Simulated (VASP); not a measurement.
A run of VASP 6.6.1:

The input INCAR:

```
SYSTEM = BaTiO3
PREC = Accurate
ENCUT = 600
EDIFF = 1E-6
ISMEAR = -1
SIGMA = 0.05
LREAL = .False.
LASPH = .True.
NELM = 200
ALGO = Normal
ISIF = 2
LWAVE = .False.
LCHARG = .False.
LMAXMIX = 4
LDAU = .True.
LDAUTYPE = 2
LDAUL = -1 2 -1
LDAUU = 0 1 0
LDAUJ = 0 0 0
LDAUPRINT = 1
NBANDS = 51
GGA_COMPAT = .False.
KPAR = 4
```

Contents of KPOINTS:

```
Automatic mesh
0
Gamma
  7 7 4
  0 0 0
```

Contents of POSCAR:

```
BaTiO3
1.0
   -3.9426143376     -0.0015727260     -0.0014881606
   -0.0016939824     -0.0018132123     -3.9446082674
   -0.0032451792     -7.8891620894     -0.0032558801
Ba Ti O
2 2 6
Direct
   -0.0037942274      0.9959617050      0.4979793035
   -0.0037983075      0.9959594804     -0.0020220465
    0.4892292648      0.4886248557      0.2443080621
    0.4892448422      0.4886314682      0.7443073972
    0.5037375275      0.0075244789      0.2519631186
    0.5037269954      0.0075159284      0.7519596175
    0.5037241791      0.5039127956      0.5037634816
    0.5037283442      0.5039145820      0.0037635302
    1.0071067735      0.5039816589      0.2519909734
    0.0070946184      0.5039730469      0.7519865525
```

Potentials or basis: VASP PAW LDA potentials, release 64 (Ba_sv, Ti_sv, O).

The run is started by

```bash
$ cat potpaw_LDA.64/Ba_sv/POTCAR potpaw_LDA.64/Ti_sv/POTCAR potpaw_LDA.64/O/POTCAR > POTCAR
$ mpirun -np 4 vasp_std > vasp.out
```

Hardware: 4 MPI ranks on Oxide Virtual Turin-like Processor, on a shared host.

Question: How long does it take, and how much memory?

Answer: Run time: 5.4 min on 4 MPI ranks on Oxide Virtual Turin-like Processor, with other jobs on the host, peak memory 0.63 GiB a rank. Counts: scf iterations 18, k points 99.
